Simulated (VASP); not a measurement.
Write the native input for VASP 6.6.1 that does the following.

- Task: single point
- Functional: PBE
- Potentials or basis: VASP PAW PBE potentials, release 64 (Zn, O_h)
- Cutoff: 1340 eV
- k mesh: 6 × 6 × 4
- Occupations: gaussian, width 0.01 eV
- Spin: no spin polarisation
- Dipole correction: no
- Further INCAR settings: ALGO = Normal; EDIFF = 1e-06; NBANDS = 26; ISYM = 0

The structure of ZnO lies in POSCAR:

```
ZnO
1.0
    3.2353522072      0.0000000000      0.0000000000
   -1.6176761036      2.8018972017      0.0000000000
    0.0000000000      0.0000000000      5.2109131099
Zn O
2 2
Direct
    0.3333333333      0.6666666667      0.4996551081
    0.6666666667      0.3333333333     -0.0003448919
    0.6666666667      0.3333333333      0.3793548919
    0.3333333333      0.6666666667      0.8793548919
```

The input as run:

INCAR

```
SYSTEM = ZnO
  ALGO = Normal
  EDIFF = 1E-6
  ENCUT = 1340
  GGA = PE
  GGA_COMPAT = .FALSE.
  ISIF = 2
  ISMEAR = 0
  ISYM = 0
  LASPH = .TRUE.
  LCHARG = .FALSE.
  LREAL = .FALSE.
  LWAVE = .FALSE.
  NBANDS = 26
  NELM = 120
  PREC = Accurate
  SIGMA = 0.01
```

KPOINTS

```
k-points
0
G
  6 6 4
  0 0 0
```

Potentials or basis: VASP PAW PBE potentials, release 64 (Zn, O_h).

The run is started by

```sh
$ cat potpaw_PBE.64/Zn/POTCAR potpaw_PBE.64/O_h/POTCAR > POTCAR
$ mpirun -np 1 vasp_std > vasp.out
```

It gave:

```yaml
Pressure: 7.0 GPa
Largest_force: 0.004 eV/Å
Band_gap_on_the_k_mesh: 0.79 eV
```

Caveat: the cell stands under pressure; semilocal functionals underestimate gaps, and a narrow one can read as zero.

Wall time 7.6 min on 1 thread of AMD EPYC 7R43 64-Core Processor (Zen 3), on a shared host, peak memory 0.49 GiB.
